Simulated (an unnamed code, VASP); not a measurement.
Ti3Al in VASP and in the unnamed code

```
CELL_PARAMETERS angstrom
0.00000 3.14820 3.14820
3.14820 0.00000 3.14820
3.14820 3.14820 0.00000
ATOMIC_POSITIONS crystal
Ti 0.75000 0.75000 0.75000
Ti 0.25000 0.25000 0.25000
Ti 0.00000 0.00000 0.00000
Al 0.50000 0.50000 0.50000
```

Alike in both runs: functional LDA; k mesh 10 × 10 × 10; occupations gaussian, width 0.1 eV; no spin polarisation.

The unnamed code relaxed the structure, and its values are those at the end. VASP's run is a single point on that final structure, the one shown.

```csv
,VASP,unnamed code
version,VASP 6.6.1,unnamed code
potentials or method,"VASP PAW LDA potentials, release 64 (Ti_sv, Al), cutoff 520 eV","scalar-relativistic, plane waves, PAW"
valence electrons in the cell,39,39
```

```csv
,VASP,unnamed code,unnamed code less VASP
gap on the k mesh at the Fermi level (eV),none,none,-
pressure (GPa),0.0,0.0,-0.04
```

LDA's correlation is that of Perdew and Zunger in VASP and of Perdew and Wang (1992) in the unnamed code. A gap of «none» marks a metal or a gap that the smearing closes.

Cost of the runs:

|  | VASP | unnamed code |
| --- | --- | --- |
| wall time | not given | 2.7 s |
| run on | 1 core | 4 threads |
| processor | Intel Xeon 6975P-C (Granite Rapids) | Intel Xeon 6975P-C (Granite Rapids) |
| launch command | `mpirun -np 1 vasp_std > vasp.out` | `dft run input.yaml --threads 4 --pin off --max-ram 10240MiB --backend cpu --events-out ev --progress --plain --runs-dir out` |

Each run was timed once on a host shared with other jobs, which can slow it. The unnamed code's time covers its whole relaxation, of 4 steps. The unnamed code was a development build. These times show the scale of the cost.
